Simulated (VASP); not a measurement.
# W (I4/mmm) in VASP: electric field gradients with PBE

Aim: the electric field gradients of W with PBE.

All numbers are computed with VASP 6.6.1; they aren't measurements. Logs are shortened: lines on timing, memory, paths and dates and some standing lists are left out, and cuts for length are marked.

## (1) The cell of the first run

Symmetry: I4/mmm, No. 139, tetragonal system. Conventional cell: a = 2.811 Å, b = 2.811 Å, c = 4.036 Å, α = 90.00°, β = 90.00°, γ = 90.00°. Within 3.7 Å of W (site symmetry 4/mmm) lie 12 W at 2.81 to 2.83 Å.

This isn't the form of W at room conditions, which is bcc.

## (2) Electric field gradients, PBE (x and y stretched by -1.5 %, z held)

Contents of INCAR:

```
  PREC = Accurate
  ENCUT = 400
  EDIFF = 1E-8
  ISMEAR = -1
  SIGMA = 0.05
  LREAL = False
  LASPH = True
  NELM = 120
  ALGO = Normal
  ISIF = 2
  LWAVE = False
  LCHARG = False
  GGA = PE
  LEFG = True
  NBANDS = 13
  GGA_COMPAT = False
```

Contents of KPOINTS:

```
Automatic mesh
0
Gamma
  16 16 16
```

Contents of POSCAR:

```
W
1.0
    0.0000000000      1.9879648432      2.0182384195
    1.9879648432      0.0000000000      2.0182384195
    1.9879648432      1.9879648432      0.0000000000
W
1
Direct
    0.0000000000      0.0000000000      0.0000000000
```

Potentials or basis: VASP PAW PBE potentials, release 64 (W_sv).

Launch:

```
$ cat potpaw_PBE.64/W_sv/POTCAR > POTCAR
$ mpirun -np 1 vasp_std > vasp.out
```

OUTCAR:

```text
PREC = Accurate
   ENCUT = 400
   EDIFF = 1E-8
   ISMEAR = -1
   LREAL = False
   LASPH = True
   NELM = 120
   ISIF = 2
   GGA = PE

 ion  position               nearest neighbor table
   1  0.000  0.000  0.000-

  LATTYP: Found a body centered tetragonal cell.
 ALAT       =     2.8114068428
 C/A-ratio  =     1.4357498095

  Lattice vectors:

 A1 = (  -1.9879648432,   0.0000000000,   2.0182384195)
 A2 = (   1.9879648432,   0.0000000000,   2.0182384195)
 A3 = (   0.0000000000,   1.9879648432,  -2.0182384195)

Analysis of symmetry for initial positions (statically):
=====================================================================
 Subroutine PRICEL returns:
 Original cell was already a primitive cell.

 Routine SETGRP: Setting up the symmetry group for a
 body centered tetragonal supercell.

 Subroutine GETGRP returns: Found 16 space group operations
 (whereof 16 operations were pure point group operations)
 out of a pool of 16 trial point group operations.

The static configuration has the point symmetry D_4h.

Analysis of symmetry for dynamics (positions and initial velocities):
=====================================================================
 Subroutine PRICEL returns:
 Original cell was already a primitive cell.

 Routine SETGRP: Setting up the symmetry group for a
 body centered tetragonal supercell.

 Subroutine GETGRP returns: Found 16 space group operations
 (whereof 16 operations were pure point group operations)
 out of a pool of 16 trial point group operations.

The dynamic configuration has the point symmetry D_4h.

 Subroutine INISYM returns: Found 16 space group operations
 (whereof 16 operations are pure point group operations),
 and found     1 'primitive' translations

----------------------------------------------------------------------------------------

                                     Primitive cell

  volume of cell :      15.9522

  direct lattice vectors                    reciprocal lattice vectors
     0.000000000  1.987964843  2.018238419    -0.251513502  0.251513502  0.247740800
     1.987964843  0.000000000  2.018238419     0.251513502 -0.251513502  0.247740800
     1.987964843  1.987964843  0.000000000     0.251513502  0.251513502 -0.247740800

  length of vectors
     2.832894374  2.832894374  2.811406843     0.433466939  0.433466939  0.433466939

  position of ions in fractional coordinates (direct lattice)
     0.000000000  0.000000000  0.000000000

  ion indices of the primitive-cell ions
   primitive index   ion index
                 1           1

----------------------------------------------------------------------------------------

 KPOINTS: Automatic mesh

Automatic generation of k-mesh.
 Grid dimensions read from file:
 generate k-points for:   16   16   16

 Generating k-lattice:

  Cartesian coordinates                     Fractional coordinates (reciprocal lattice)
    -0.015719594  0.015719594  0.015483800     0.062500000 -0.000000000  0.000000000
     0.015719594 -0.015719594  0.015483800    -0.000000000  0.062500000  0.000000000
     0.015719594  0.015719594 -0.015483800     0.000000000  0.000000000  0.062500000

  Length of vectors
     0.027091684  0.027091684  0.027091684

  Shift w.r.t. Gamma in fractional coordinates (k-lattice)
     0.000000000  0.000000000  0.000000000

 Subroutine IBZKPT returns following result:
 ===========================================

 Found    349 irreducible k-points:

 Following reciprocal coordinates:
            Coordinates               Weight
  0.000000  0.000000  0.000000      1.000000
  0.062500  0.000000  0.000000      8.000000
  0.125000  0.000000  0.000000      8.000000
  0.187500 -0.000000  0.000000      8.000000
  0.250000  0.000000  0.000000      8.000000
  0.312500  0.000000  0.000000      8.000000
[... 16 lines left out ...]
 -0.125000  0.062500  0.000000      8.000000
 -0.062500  0.062500  0.000000      4.000000
 [... further k-points ...]
   k-points           NKPTS =    349   k-points in BZ     NKDIM =    349   number of bands    NBANDS=     13
   number of dos      NEDOS =    301   number of ions     NIONS =      1
   total plane-waves  NPLWV =   5832
   dimension x,y,z NGX =    18 NGY =   18 NGZ =   18
   dimension x,y,z NGXF=    36 NGYF=   36 NGZF=   36
   ions per type =               1
   NGX,Y,Z   is equivalent  to a cutoff of  10.56, 10.56, 10.64 a.u.
   NGXF,Y,Z  is equivalent  to a cutoff of  21.13, 21.13, 21.29 a.u.
 SYSTEM =  unknown system
   PREC   = accura    normal or accurate (medium, high low for compatibility)
   ISTART =      0    job   : 0-new  1-cont  2-samecut
   ICHARG =      2    charge: 1-file 2-atom 10-const
   ISPIN  =      1    spin polarized calculation?
   LNONCOLLINEAR =      F non collinear calculations
   LSORBIT =      F    spin-orbit coupling
   LASPH  =      T    aspherical Exc in radial PAW
   ENCUT  =  400.0 eV  29.40 Ry    5.42 a.u.   4.62  4.62  4.58*2*pi/ulx,y,z
   NELM   =    120;   NELMIN=  2; NELMDL= -5     # of ELM steps
   EDIFF  = 0.1E-07   stopping-criterion for ELM
   LREAL  =      F    real-space projection
   EDIFFG = 0.1E-06   stopping-criterion for IOM
   NSW    =      0    number of steps for IOM
   IBRION =     -1    ionic relax: 0-MD 1-quasi-New 2-CG
   NFREE  =      0    steps in history (QN), initial steepest desc. (CG)
   ISIF   =      2    stress and relaxation
   ISYM   =      2    0-nonsym 1-usesym 2-fastsym
   POTIM  = 0.5000    time-step for ionic-motion
   TEBEG  =    0.0;   TEEND  =   0.0 temperature during run
   PSTRESS=    0.0 pullay stress
   NELECT =      14.0000    total number of electrons
   NUPDOWN=      -1.0000    fix difference up-down
   EMIN   =  10.00;   EMAX   =-10.00  energy-range for DOS
   EFERMI =   0.00;   METHOD = LEGACY
   ISMEAR =    -1;   SIGMA  =   0.05  broadening in eV -4-tet -1-fermi 0-gaus
   EFERMI_NEDOS =   21; number of points for ismear=-14 and -15
   IALGO  =     38    algorithm
   IMIX   =      4    mixing-type and parameters
     AMIX     =   0.40;   BMIX     =  1.00
     AMIX_MAG =   1.60;   BMIX_MAG =  1.00
  volume/ion in A,a.u.               =      15.95       107.65
  Fermi-wavevector in a.u.,A,eV,Ry     =   1.567392  2.961941 33.425662  2.456717
  Thomas-Fermi vector in A             =   2.669578
   LORBIT       =      0    0 simple, 1 ext, 2 COOP (PROOUT), +10 PAW based schemes
   GGA     = PE    functional components
   LHFCALC =     F    Hartree Fock is set to
   AEXX    =    0.0000 exact exchange contribution
   IVDW    =     0    specifies the selected vdW correction
   LEPSILON=     F    determine dielectric tensor
   LRPA    =     F    only Hartree local field effects (RPA)
 non-spin polarized calculation
  energy-cutoff  :      400.00
  volume of cell :       15.95
 maximum number of plane-waves:       302
   NGX =  9   NGY =  9   NGZ =  9

 number of electron      14.0000004 magnetization

 Free energy of the ion-electron system (eV)
  ---------------------------------------------------
  ext. energy  EPLUGINS =         0.00000000
  ---------------------------------------------------
  free energy    TOTEN  =       -12.46236318 eV

  energy without entropy =      -12.45251552  energy(sigma->0) =      -12.45743935

 E-fermi :  10.8976     XC(G=0): -13.5943

 val. band max:       10.8963701051   @ k =   0.1875   0.0000   0.0625
 cond. band min:      10.8982279369   @ k =   0.2500   0.0000   0.1875
 fundamental gap:      0.0018578318
 Fermi energy:        10.8975938424

 k-point     1 :       0.0000    0.0000    0.0000
  band No.  band energies     occupation
      1     -62.7328      2.00000
      2     -26.3340      2.00000
      3     -26.3203      2.00000
      4     -26.3203      2.00000
      5       1.7426      2.00000
      6      10.1540      2.00000
      7      10.3632      1.99995
      8      10.3632      1.99995
      9      13.3878      0.00000
     10      13.7021      0.00000
     11      23.7078      0.00000
     12      28.7241      0.00000
     13      29.2394      0.00000
[... 353 lines left out ...]
 k-point    24 :      -0.0625    0.0625    0.0000
  band No.  band energies     occupation
      1     -62.7207      2.00000
      2     -26.4483      2.00000
      3     -26.3693      2.00000
      4     -26.3277      2.00000
      5       2.2136      2.00000
      6       9.9659      2.00000
      7      10.4148      1.99987
      8      10.5657      1.99738
      9      13.3059      0.00000
     10      13.4145      0.00000
     11      24.6421      0.00000
     12      27.6997      0.00000
     13      29.1019      0.00000

 [... further k-points ...]

------------------------ aborting loop because EDIFF is reached ----------------------------------------

  FORCE on cell =-STRESS in cart. coord.  units (eV):
  Direction    XX          YY          ZZ          XY          YZ          ZX
  --------------------------------------------------------------------------------------
  -------------------------------------------------------------------------------------
  Total        0.8062020      0.8062020      1.2962064      0.0000000      0.0000000     -0.0000000
  in kB       80.9719439     80.9719439    130.1861795      0.0000000      0.0000000     -0.0000000
  external PRESSURE =      97.3766891 kB  Pullay stress =       0.0000000 kB

 VOLUME and BASIS-vectors are now :
 -----------------------------------------------------------------------------
  energy-cutoff  :      400.00
  volume of cell :       15.95
      direct lattice vectors                 reciprocal lattice vectors
     0.000000000  1.987964843  2.018238419    -0.251513502  0.251513502  0.247740800
     1.987964843  0.000000000  2.018238419     0.251513502 -0.251513502  0.247740800
     1.987964843  1.987964843  0.000000000     0.251513502  0.251513502 -0.247740800

 POSITION                                       TOTAL-FORCE (eV/Angst)
 -----------------------------------------------------------------------------------
      0.00000      0.00000      0.00000         0.000000      0.000000      0.000000
 -----------------------------------------------------------------------------------
    total drift:                                0.000000     -0.000000      0.000000

  FREE ENERGIE OF THE ION-ELECTRON SYSTEM (eV)
  ---------------------------------------------------
  free  energy   TOTEN  =       -12.4623631799 eV

  energy  without entropy=      -12.4525155168  energy(sigma->0) =      -12.45743935

 Electric field gradients (V/A^2)
---------------------------------------------------------------------
 ion       V_xx      V_yy      V_zz      V_xy      V_xz      V_yz
---------------------------------------------------------------------
   1       8.355     8.355   -16.711     0.001     0.001     0.001
---------------------------------------------------------------------

 Electric field gradients after diagonalization (V/A^2)
 (convention: |V_zz| > |V_xx| > |V_yy|)
----------------------------------------------------------------------
 ion       V_xx      V_yy      V_zz     asymmetry (V_yy - V_xx)/ V_zz
----------------------------------------------------------------------
   1       8.356     8.355   -16.711       0.000
----------------------------------------------------------------------

           NMR quadrupolar parameters

 Cq : quadrupolar parameter    Cq=e*Q*V_zz/h
 eta: asymmetry parameters     (V_yy - V_xx)/ V_zz
 Q  : nuclear electric quadrupole moment in mb (millibarn)
----------------------------------------------------------------------
 ion       Cq(MHz)       eta       Q (mb)
----------------------------------------------------------------------
   1      -0.040       0.000       1.000
----------------------------------------------------------------------
```

It took 35 s on 1 thread of Intel Xeon 8481C, shared host; peak memory 0.16 GiB.

What came out:

```
Free energy                             : -12.4624 eV
Pressure                                : 9.7 GPa
Band gap on the k mesh                  : zero (bands 7 and 8 overlap by 3.83 eV)
Largest electric field gradient by atom : W -16.7 V/Å²
```

Levels at points of the mesh, in eV from the Fermi level:
```tsv
k point	band 5	band 6	band 7	band 8	band 9	band 10
(0.00, 0.00, 0.00)	-9.15	-0.74	-0.53	-0.53	2.49	2.80
(0.50, 0.00, 0.00)	-5.77	-0.96	-0.72	0.71	5.16	5.30
(0.50, 0.50, 0.00)	-5.71	-4.69	2.99	5.22	5.99	5.99
(0.50, 0.00, 0.50)	-5.70	-4.72	3.30	5.18	5.88	6.12
```

Electric field gradients, principal values (V/Å²):
| atom | least | middle | greatest (by size) |
| --- | --- | --- | --- |
| 1 W | 8.355 | 8.356 | -16.711 |

Caveat: the cell differs from its parent crystal (x and y stretched by -1.5 %, z held); the cell stands under pressure; without QUAD_EFG the Cq values of the log hold for a quadrupole moment of 1 mb, not for the nuclei; spin-orbit coupling is left out, which moves the levels of the heavy elements.
